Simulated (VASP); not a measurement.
A run of VASP 6.6.1:

The input INCAR:

```
SYSTEM = W
PREC     = Accurate       ! precision mode
ENCUT    = 500            ! plane-wave cutoff, eV
EDIFF    = 1E-7           ! SCF threshold, eV
ISMEAR   = 0              ! smearing method
SIGMA    = 0.1            ! smearing width, eV
LREAL    = .False.        ! projectors in reciprocal space
LASPH    = .True.         ! aspherical terms in the spheres
NELM     = 120            ! most SCF steps
ALGO     = Normal         ! electronic algorithm
ISIF     = 3              ! what is computed and relaxed
LWAVE    = .False.        ! write WAVECAR
LCHARG   = .False.        ! write CHGCAR
GGA      = PS             ! functional
IBRION   = 2              ! ionic algorithm
NSW      = 100            ! ionic steps
EDIFFG   = -0.05          ! ionic threshold
GGA_COMPAT= .False.      
NELMIN   = 4
```

KPOINTS

```
Automatic mesh
0
Gamma
  8 8 8
  0 0 0
```

POSCAR

```
W
1.0
   -1.6007500000      1.6007500000      1.6007500000
    1.6007500000     -1.6007500000      1.6007500000
    1.6007500000      1.6007500000     -1.6007500000
W
1
Direct
    0.0000000000      0.0000000000      0.0000000000
```

Potentials or basis: VASP PAW PBE potentials, release 64 (W_sv).

Launch:

```console
$ cat potpaw_PBE.64/W_sv/POTCAR > POTCAR
$ mpirun -np 1 vasp_std > vasp.out
```

Hardware: 1 thread of Intel Xeon 8481C, on a shared host.

Problem. Estimate the wall time of this run.

Solution. Wall time 17 s on 1 thread of Intel Xeon 8481C, with other jobs on the host, peak memory 0.13 GiB. Counts: scf iterations 35, k points 29, ion steps 4.
